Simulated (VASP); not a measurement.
Input of a VASP 6.6.1 run:

Contents of INCAR:

```
  ALGO = Normal
  EDIFF = 1E-6
  ENCUT = 500
  GGA = PE
  GGA_COMPAT = F
  ISIF = 2
  ISMEAR = 0
  LASPH = T
  LCHARG = T
  LELF = T
  LMAXMIX = 6
  LREAL = F
  LVHAR = T
  LWAVE = F
  NBANDS = 35
  NELM = 200
  PREC = Accurate
  SIGMA = 0.2
```

File KPOINTS:

```
k-points
0
Gamma
  4 4 2
```

Contents of POSCAR:

```
Dy3GaS2
1.0
    3.7337390559      0.0000000000      0.0000000000
    0.0000000000      3.7337390559      0.0000000000
    0.0000000000      0.0000000000     12.8379581459
Dy Ga S
3 1 2
Direct
    0.0000000000      0.0000000000      0.2201102348
    0.0000000000      0.0000000000      0.7798897652
    0.0000000000      0.0000000000      0.5000000000
    0.0000000000      0.0000000000      0.0000000000
    0.5000000000      0.5000000000      0.5000000000
    0.5000000000      0.5000000000      0.0000000000
```

Potentials or basis: VASP PAW PBE potentials, release 64 (Dy_3, Ga_d, S), 4f in core.

Launch:

```bash
$ cat potpaw_PBE.64/Dy_3/POTCAR potpaw_PBE.64/Ga_d/POTCAR potpaw_PBE.64/S/POTCAR > POTCAR
$ mpirun -np 1 vasp_std > vasp.out
```

What does it give for the band gap on the k mesh?

Zero (bands 26 and 27 overlap by 0.92 eV).

Predict the pressure.

0.0 GPa.

Forces in eV/Å, atoms in the order of the input:
```
Dy   0.000  0.000  0.012
Dy   0.000  0.000 -0.012
Dy   0.000  0.000  0.000
Ga   0.000  0.000  0.000
S    0.000  0.000  0.000
S    0.000  0.000  0.000
```

Caveat: the k points lie up to 0.42 Å⁻¹ apart, too coarse for converged energies and pressures of a metal; spin-orbit coupling is left out, which moves the levels of the heavy elements; the 4f electrons are frozen in the core, so they carry no moment and show no levels; the run has no spin polarisation. Spin polarisation is off, so any magnetic state and its effect on volume and gap are missing.

The PBE single point behind this (6 atoms in its input) took 41 s of wall time on one MPI rank of AMD EPYC 9R45 (Zen 5). The host was shared with other jobs, which can slow a run.
